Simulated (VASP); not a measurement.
Set up this calculation in VASP 6.6.1, as the native input.

```
Task                   : single point
Functional             : PBE
Potentials or basis    : VASP PAW PBE potentials, release 64 (Al, Ga_d, Sr_sv)
Cutoff                 : 400 eV
k mesh                 : 6 × 6 × 1
Occupations            : gaussian, width 0.1 eV
Spin                   : no spin polarisation
Dipole correction      : yes
Further INCAR settings : ALGO = Normal; EDIFF = 1e-06; NBANDS = 53; NELMDL = -8
```

The structure of SrAl2Ga2 lies in POSCAR:

```
SrAl2Ga2
1.0
    4.3596826600      0.0000000000      0.0000000000
    0.0000000000      4.3596826600      0.0000000000
    0.0000000000      0.0000000000     27.5297778608
Al Ga Sr
4 4 2
Direct
    0.5000000000      0.0000000000      0.3269187294
    0.0000000000      0.5000000000      0.3269187294
    0.0000000000      0.5000000000      0.5297407160
    0.5000000000      0.0000000000      0.5297407160
    0.0000000000      0.0000000000      0.3805340196
    0.0000000000      0.0000000000      0.4731923499
    0.5000000000      0.5000000000      0.5876309430
    0.5000000000      0.5000000000      0.6871080779
    0.5000000000      0.5000000000      0.4268631898
    0.0000000000      0.0000000000      0.6344928385
```

One way to write it, as run:

INCAR

```
PREC     = Accurate       # precision mode
ENCUT    = 400            # plane-wave cutoff, eV
EDIFF    = 1E-6           # SCF threshold, eV
ISMEAR   = 0              # smearing method
SIGMA    = 0.1            # smearing width, eV
LREAL    = F              # projectors in reciprocal space
LASPH    = T              # aspherical terms in the spheres
NELM     = 120            # most SCF steps
ALGO     = Normal         # electronic algorithm
ISIF     = 2              # what is computed and relaxed
LWAVE    = F              # write WAVECAR
LCHARG   = F              # write CHGCAR
LDIPOL   = T            
IDIPOL   = 3            
DIPOL    = 0.5 0.5 0.490
GGA      = PE             # functional
NBANDS   = 53             # bands
GGA_COMPAT= F            
NELMDL   = -8
```

KPOINTS

```
Automatic mesh
0
Gamma
  6 6 1
```

Potentials or basis: VASP PAW PBE potentials, release 64 (Al, Ga_d, Sr_sv).

Run with:

```bash
$ cat potpaw_PBE.64/Al/POTCAR potpaw_PBE.64/Ga_d/POTCAR potpaw_PBE.64/Sr_sv/POTCAR > POTCAR
$ mpirun -np 1 vasp_std > vasp.out
```

Results of the run:

The largest force is 0.423 eV/Å and the band gap on the k mesh is zero (bands 42 and 43 overlap by 1.08 eV).

Run time: 6.8 min on 1 thread of Intel(R) Xeon(R) Processor (Emerald Rapids), on a shared host, peak memory 0.48 GiB.
